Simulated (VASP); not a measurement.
# LaHf7O16 (a cell with a defect): single point with LDA

LaHf7O16 (a cell with a defect):

```
Hf La O
1.0
    -0.89291    5.21249    5.27760
     4.26871    0.00000    5.27256
     5.16162    5.21249   -0.00503
Hf La O
7 1 16
Cartesian
  0.8013 2.3486 3.7121
  5.0929 7.6074 9.0386
  8.2385 4.9862 4.1340
  2.9909 4.9680 4.1809
  3.5119 2.8103 1.5625
  7.7028 7.9993 6.7927
  0.3616 5.4116 6.3748
  5.4685 5.3404 6.3984
  6.7799 3.7673 5.1108
  1.2777 3.8339 5.1602
  2.4068 1.2157 2.7175
  6.7160 6.5341 8.1234
  7.2045 6.6254 5.2738
  1.9149 6.5525 5.4177
  2.0093 3.8172 2.6570
  6.1487 9.1731 7.8052
  0.1517 1.9104 1.6465
  4.3871 7.2236 7.0524
  4.5720 4.5302 0.9416
  3.3973 4.4955 6.1751
  4.2233 3.3968 3.6667
  8.4844 8.6258 8.7638
  4.7737 5.9764 4.1880
  3.9833 5.9451 9.5944
```

* Program: VASP 6.6.1
* Task: single point
* Functional: LDA
* Potentials or basis: VASP PAW LDA potentials, release 64 (Hf_pv, La, O)
* Cutoff: 520 eV
* k mesh: 1 × 1 × 1, shifted
* Occupations: fermi-dirac, width 0.01 eV
* Spin: no spin polarisation

```
Largest force : 0.502 eV/Å
```

Forces in eV/Å, atoms in the order of the input:
```
Hf   0.008 -0.002 -0.023
Hf  -0.084 -0.084 -0.059
Hf   0.010 -0.106  0.125
Hf   0.013 -0.039  0.092
Hf   0.034  0.102 -0.003
Hf   0.022  0.300  0.078
Hf   0.039  0.019 -0.142
La   0.047 -0.036 -0.126
O    0.286 -0.105 -0.202
O    0.076 -0.025 -0.041
O   -0.220 -0.026  0.019
O   -0.113  0.050  0.050
O   -0.040  0.127 -0.052
O   -0.181 -0.012  0.074
O    0.256 -0.160  0.295
O    0.218 -0.015 -0.040
O   -0.024 -0.047  0.235
O   -0.245  0.261  0.351
O    0.176 -0.195 -0.162
O   -0.117 -0.324 -0.238
O    0.023 -0.020 -0.181
O   -0.001 -0.061 -0.170
O   -0.095  0.222  0.002
O   -0.088  0.175  0.120
```

Levels at points of the mesh, in eV from the Fermi level:
| k point | band 86 | band 87 | band 88 | band 89 | band 90 | band 91 | band 92 | band 93 |
| --- | --- | --- | --- | --- | --- | --- | --- | --- |
| (0.25, 0.25, 0.25) | -0.70 | -0.57 | -0.39 | -0.27 | 4.22 | 4.36 | 4.42 | 4.55 |

Wall time 4.3 min on 1 thread of Intel Xeon 8481C (shared host), peak memory 0.32 GiB.

Caveat: the k points lie up to 0.55 Å⁻¹ apart; the cell carries a net charge on a neutralising background, which shifts energy and pressure; the cell is charged against a uniform background, so pressure and absolute levels hang on convention; spin-orbit coupling is left out, which moves the levels of the heavy elements.
